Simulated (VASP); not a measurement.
# Zr in VASP: single point with LDA

Aim: the single point of Zr with LDA.

Everything below comes from runs of VASP 6.6.1. Logs are shortened: lines on timing, memory, paths and dates and some standing lists are left out, and cuts for length are marked.

## (1) The cell of the first run

The typed cell holds 4 atoms: a = 4.984 Å, b = 4.984 Å, c = 5.388 Å, α = 90.00°, β = 90.00°, γ = 120.00°.

## (2) Single point, LDA

Contents of INCAR:

```
SYSTEM = Zr
PREC = Accurate
ENCUT = 520
EDIFF = 1E-6
ISMEAR = 0
SIGMA = 0.1
LREAL = .FALSE.
LASPH = .TRUE.
NELM = 60
ALGO = Fast
ISIF = 2
LWAVE = .FALSE.
LCHARG = .FALSE.
GGA = CA
NBANDS = 32
```

Contents of KPOINTS:

```
Automatic mesh
0
G
  12 12 8
  0 0 0
```

Contents of POSCAR:

```
Zr
1.0
    4.9841399139      0.0000000000      0.0000000000
   -2.4920699569      4.3163917815      0.0000000000
    0.0000000000      0.0000000000      5.3875366725
Zr
4
Direct
    0.3333333333      0.6666666667      0.0000288832
    0.6666666667      0.3333333333      0.5000288832
    0.3333333333      0.6666666667      0.4999711168
    0.6666666667      0.3333333333      0.9999711168
```

Potentials or basis: VASP PAW LDA potentials, release 64 (Zr_sv).

The run is started by

```bash
$ cat potpaw_LDA.64/Zr_sv/POTCAR > POTCAR
$ mpirun -np 1 vasp_std > vasp.out
```

OUTCAR:

```text
SYSTEM = Zr
   PREC = Accurate
   ENCUT = 520
   EDIFF = 1E-6
   ISMEAR = 0
   LREAL = .FALSE.
   LASPH = .TRUE.
   NELM = 60
   ISIF = 2
   GGA = CA

 ion  position               nearest neighbor table
   1  0.333  0.667  0.000-   3 2.69   3 2.69   4 2.88   4 2.88   4 2.88
   2  0.667  0.333  0.500-   4 2.69   4 2.69   3 2.88   3 2.88   3 2.88
   3  0.333  0.667  0.500-   1 2.69   1 2.69   2 2.88   2 2.88   2 2.88
   4  0.667  0.333  1.000-   2 2.69   2 2.69   1 2.88   1 2.88   1 2.88

  LATTYP: Found a hexagonal cell.
 ALAT       =     4.9841399139
 C/A-ratio  =     1.0809360824

  Lattice vectors:

 A1 = (   4.9841399139,   0.0000000000,   0.0000000000)
 A2 = (  -2.4920699569,   4.3163917815,   0.0000000000)
 A3 = (   0.0000000000,   0.0000000000,   5.3875366725)

Analysis of symmetry for initial positions (statically):
=====================================================================
 Subroutine PRICEL returns:
 Original cell was already a primitive cell.

 Routine SETGRP: Setting up the symmetry group for a
 hexagonal supercell.

 Subroutine GETGRP returns: Found 24 space group operations
 (whereof 12 operations were pure point group operations)
 out of a pool of 24 trial point group operations.

The static configuration has the point symmetry D_3d.
 The point group associated with its full space group is D_6h.

Analysis of symmetry for dynamics (positions and initial velocities):
=====================================================================
 Subroutine PRICEL returns:
 Original cell was already a primitive cell.

 Routine SETGRP: Setting up the symmetry group for a
 hexagonal supercell.

 Subroutine GETGRP returns: Found 24 space group operations
 (whereof 12 operations were pure point group operations)
 out of a pool of 24 trial point group operations.

The dynamic configuration has the point symmetry D_3d.
 The point group associated with its full space group is D_6h.

 Subroutine INISYM returns: Found 24 space group operations
 (whereof 12 operations are pure point group operations),
 and found     1 'primitive' translations

----------------------------------------------------------------------------------------

                                     Primitive cell

  volume of cell :     115.9048

  direct lattice vectors                    reciprocal lattice vectors
     4.984139914  0.000000000  0.000000000     0.200636422  0.115837492  0.000000000
    -2.492069957  4.316391782  0.000000000     0.000000000  0.231674985  0.000000000
     0.000000000  0.000000000  5.387536672     0.000000000  0.000000000  0.185613586

  length of vectors
     4.984139914  4.984139914  5.387536672     0.231674985  0.231674985  0.185613586

  position of ions in fractional coordinates (direct lattice)
     0.333333333  0.666666667  0.000028883
     0.666666667  0.333333333  0.500028883
     0.333333333  0.666666667  0.499971117
     0.666666667  0.333333333  0.999971117

  ion indices of the primitive-cell ions
   primitive index   ion index
                 1           1
                 2           2
                 3           3
                 4           4

----------------------------------------------------------------------------------------

 KPOINTS: Automatic mesh

Automatic generation of k-mesh.
 Grid dimensions read from file:
 generate k-points for:   12   12    8

 Generating k-lattice:

  Cartesian coordinates                     Fractional coordinates (reciprocal lattice)
     0.016719702  0.009653124  0.000000000     0.083333333  0.000000000  0.000000000
     0.000000000  0.019306249  0.000000000     0.000000000  0.083333333  0.000000000
     0.000000000  0.000000000  0.023201698     0.000000000  0.000000000  0.125000000

  Length of vectors
     0.019306249  0.019306249  0.023201698

  Shift w.r.t. Gamma in fractional coordinates (k-lattice)
     0.000000000  0.000000000  0.000000000

 Subroutine IBZKPT returns following result:
 ===========================================

 Found     95 irreducible k-points:

 Following reciprocal coordinates:
            Coordinates               Weight
  0.000000  0.000000  0.000000      1.000000
  0.083333  0.000000  0.000000      6.000000
  0.166667 -0.000000  0.000000      6.000000
  0.250000  0.000000  0.000000      6.000000
  0.333333  0.000000  0.000000      6.000000
  0.416667  0.000000  0.000000      6.000000
[... 16 lines left out ...]
  0.250000  0.000000  0.125000     12.000000
  0.333333  0.000000  0.125000     12.000000
 [... further k-points ...]
   k-points           NKPTS =     95   k-points in BZ     NKDIM =     95   number of bands    NBANDS=     32
   number of dos      NEDOS =    301   number of ions     NIONS =      4
   total plane-waves  NPLWV =  64000
   dimension x,y,z NGX =    40 NGY =   40 NGZ =   40
   dimension x,y,z NGXF=    80 NGYF=   80 NGZF=   80
   ions per type =               4
   NGX,Y,Z   is equivalent  to a cutoff of  13.34, 13.34, 12.34 a.u.
   NGXF,Y,Z  is equivalent  to a cutoff of  26.68, 26.68, 24.69 a.u.
 SYSTEM =  Zr
   PREC   = accura    normal or accurate (medium, high low for compatibility)
   ISTART =      0    job   : 0-new  1-cont  2-samecut
   ICHARG =      2    charge: 1-file 2-atom 10-const
   ISPIN  =      1    spin polarized calculation?
   LNONCOLLINEAR =      F non collinear calculations
   LSORBIT =      F    spin-orbit coupling
   LASPH  =      T    aspherical Exc in radial PAW
   ENCUT  =  520.0 eV  38.22 Ry    6.18 a.u.   9.27  9.27 10.02*2*pi/ulx,y,z
   NELM   =     60;   NELMIN=  2; NELMDL= -5     # of ELM steps
   EDIFF  = 0.1E-05   stopping-criterion for ELM
   LREAL  =      F    real-space projection
   EDIFFG = 0.1E-04   stopping-criterion for IOM
   NSW    =      0    number of steps for IOM
   IBRION =     -1    ionic relax: 0-MD 1-quasi-New 2-CG
   NFREE  =      0    steps in history (QN), initial steepest desc. (CG)
   ISIF   =      2    stress and relaxation
   ISYM   =      2    0-nonsym 1-usesym 2-fastsym
   POTIM  = 0.5000    time-step for ionic-motion
   TEBEG  =    0.0;   TEEND  =   0.0 temperature during run
   PSTRESS=    0.0 pullay stress
   NELECT =      48.0000    total number of electrons
   NUPDOWN=      -1.0000    fix difference up-down
   EMIN   =  10.00;   EMAX   =-10.00  energy-range for DOS
   EFERMI =   0.00;   METHOD = LEGACY
   ISMEAR =     0;   SIGMA  =   0.10  broadening in eV -4-tet -1-fermi 0-gaus
   EFERMI_NEDOS =   21; number of points for ismear=-14 and -15
   IALGO  =     68    algorithm
   IMIX   =      4    mixing-type and parameters
     AMIX     =   0.40;   BMIX     =  1.00
     AMIX_MAG =   1.60;   BMIX_MAG =  1.00
  volume/ion in A,a.u.               =      28.98       195.54
  Fermi-wavevector in a.u.,A,eV,Ry     =   1.220267  2.305970 20.259770  1.489051
  Thomas-Fermi vector in A             =   2.355490
   LORBIT       =      0    0 simple, 1 ext, 2 COOP (PROOUT), +10 PAW based schemes
   GGA     = CA    functional components
   LHFCALC =     F    Hartree Fock is set to
   AEXX    =    0.0000 exact exchange contribution
   IVDW    =     0    specifies the selected vdW correction
   LEPSILON=     F    determine dielectric tensor
   LRPA    =     F    only Hartree local field effects (RPA)
 non-spin polarized calculation
 RMM-DIIS sequential band-by-band and
 Gauss-broadening in eV      SIGMA  =   0.10
  energy-cutoff  :      520.00
  volume of cell :      115.90
 maximum number of plane-waves:      3146
 NGX is ok and might be reduce to    40
   NGX = 19   NGY = 19   NGZ = 21

 number of electron      47.9999998 magnetization

 Free energy of the ion-electron system (eV)
  ---------------------------------------------------
  ext. energy  EPLUGINS =         0.00000000
  ---------------------------------------------------
  free energy    TOTEN  =       -30.88594471 eV

  energy without entropy =      -30.85801887  energy(sigma->0) =      -30.87198179

 E-fermi :   5.8248     XC(G=0):  -9.9529

 val. band max:        5.8225648077   @ k =   0.3333   0.2500   0.0000
 cond. band min:       5.8269663489   @ k =   0.0833   0.0000   0.1250
 fundamental gap:      0.0044015412
 Fermi energy:         5.8247694346

 k-point     1 :       0.0000    0.0000    0.0000
  band No.  band energies     occupation
      1     -42.5317      2.00000
      2     -42.2845      2.00000
      3     -42.2125      2.00000
      4     -41.9779      2.00000
      5     -21.6946      2.00000
      6     -21.3980      2.00000
[... 24 lines left out ...]
     31       7.9916      0.00000
     32       7.9926      0.00000

 k-point     2 :       0.0833    0.0000    0.0000
  band No.  band energies     occupation
      1     -42.5280      2.00000
      2     -42.2883      2.00000
      3     -42.2090      2.00000
      4     -41.9815      2.00000
      5     -21.6902      2.00000
      6     -21.4026      2.00000
[... 24 lines left out ...]
     31       8.1574      0.00000
     32       8.3841      0.00000

 k-point     3 :       0.1667   -0.0000    0.0000
  band No.  band energies     occupation
      1     -42.5174      2.00000
      2     -42.2994      2.00000
      3     -42.1989      2.00000
      4     -41.9920      2.00000
      5     -21.6774      2.00000
      6     -21.4159      2.00000
[... 24 lines left out ...]
     31       8.7026      0.00000
     32       8.8597      0.00000

 k-point     4 :       0.2500    0.0000    0.0000
  band No.  band energies     occupation
      1     -42.5008      2.00000
      2     -42.3166      2.00000
      3     -42.1832      2.00000
      4     -42.0084      2.00000
      5     -21.6575      2.00000
      6     -21.4364      2.00000
[... 24 lines left out ...]
     31       8.9331      0.00000
     32       9.4944      0.00000

 k-point     5 :       0.3333    0.0000    0.0000
  band No.  band energies     occupation
      1     -42.4804      2.00000
      2     -42.3377      2.00000
      3     -42.1638      2.00000
      4     -42.0283      2.00000
      5     -21.6329      2.00000
      6     -21.4617      2.00000
[... 584 lines left out ...]
     31       8.2305      0.00000
     32       8.3805      0.00000

 k-point    22 :       0.1667   -0.0000    0.1250
  band No.  band energies     occupation
      1     -42.5057      2.00000
      2     -42.2881      2.00000
      3     -42.2115      2.00000
      4     -42.0042      2.00000
      5     -21.6038      2.00000
      6     -21.3456      2.00000
[... 24 lines left out ...]
     31       8.6825      0.00000
     32       8.8880      0.00000

 k-point    23 :       0.2500    0.0000    0.1250
  band No.  band energies     occupation
      1     -42.4892      2.00000
      2     -42.3053      2.00000
      3     -42.1957      2.00000
      4     -42.0205      2.00000
      5     -21.5842      2.00000
      6     -21.3659      2.00000
[... 24 lines left out ...]
     31       8.8848      0.00000
     32       9.6353      0.00000

 k-point    24 :       0.3333    0.0000    0.1250
  band No.  band energies     occupation
      1     -42.4688      2.00000
      2     -42.3263      2.00000
      3     -42.1763      2.00000
      4     -42.0406      2.00000
      5     -21.5599      2.00000
      6     -21.3909      2.00000
[... 24 lines left out ...]
     31       9.0224      0.00000
     32       9.4118      0.00000

 [... further k-points ...]
[... 5 lines left out ...]
  --------------------------------------------------------------------------------------
  -------------------------------------------------------------------------------------
  Total       -0.0495503     -0.0495503      0.0473988     -0.0000000      0.0000000      0.0000000
  in kB       -0.6849447     -0.6849447      0.6552043     -0.0000000      0.0000000      0.0000000
  external PRESSURE =      -0.2382284 kB  Pullay stress =       0.0000000 kB

 VOLUME and BASIS-vectors are now :
 -----------------------------------------------------------------------------
  energy-cutoff  :      520.00
  volume of cell :      115.90
      direct lattice vectors                 reciprocal lattice vectors
     4.984139914  0.000000000  0.000000000     0.200636422  0.115837492  0.000000000
    -2.492069957  4.316391782  0.000000000     0.000000000  0.231674985  0.000000000
     0.000000000  0.000000000  5.387536672     0.000000000  0.000000000  0.185613586

 POSITION                                       TOTAL-FORCE (eV/Angst)
 -----------------------------------------------------------------------------------
     -0.00000      2.87759      0.00016         0.000000      0.000000     -0.003011
      2.49207      1.43880      2.69392        -0.000000     -0.000000     -0.003011
     -0.00000      2.87759      2.69361         0.000000      0.000000      0.003011
      2.49207      1.43880      5.38738        -0.000000     -0.000000      0.003011
 -----------------------------------------------------------------------------------
    total drift:                               -0.000000     -0.000000     -0.000000

  FREE ENERGIE OF THE ION-ELECTRON SYSTEM (eV)
  ---------------------------------------------------
  free  energy   TOTEN  =       -30.8859447076 eV

  energy  without entropy=      -30.8580188670  energy(sigma->0) =      -30.87198179
```

Wall time 14 min (1 thread of AMD EPYC 7R43 (Zen 3), shared host); peak memory 0.33 GiB.

Results:

- Free energy: -30.8859 eV
- Pressure: 0.0 GPa
- Largest force: 0.003 eV/Å
- Band gap on the k mesh: zero (band 24 reaches 6.42 eV, above the bottom of band 25 at 5.60 eV)

Forces in eV/Å, atoms in the order of the input:
```
Zr   0.000  0.000 -0.003
Zr   0.000  0.000 -0.003
Zr   0.000  0.000  0.003
Zr   0.000  0.000  0.003
```

Levels at points of the mesh, in eV from the Fermi level:
```tsv
k point	band 20	band 21	band 22	band 23	band 24	band 25	band 26	band 27	band 28	band 29
(0.00, 0.00, 0.00)	-1.68	-0.83	-0.52	0.07	0.07	0.57	0.57	0.84	0.84	1.99
(0.50, 0.00, 0.00)	-1.70	-1.60	-0.93	-0.59	-0.25	-0.16	0.26	0.83	0.91	1.74
(0.00, 0.00, 0.50)	-0.37	-0.37	-0.37	0.60	0.60	0.60	0.60	0.83	0.83	2.01
(0.50, 0.00, 0.50)	-1.10	-0.68	-0.68	-0.66	-0.66	0.14	0.14	1.15	1.15	2.08
```
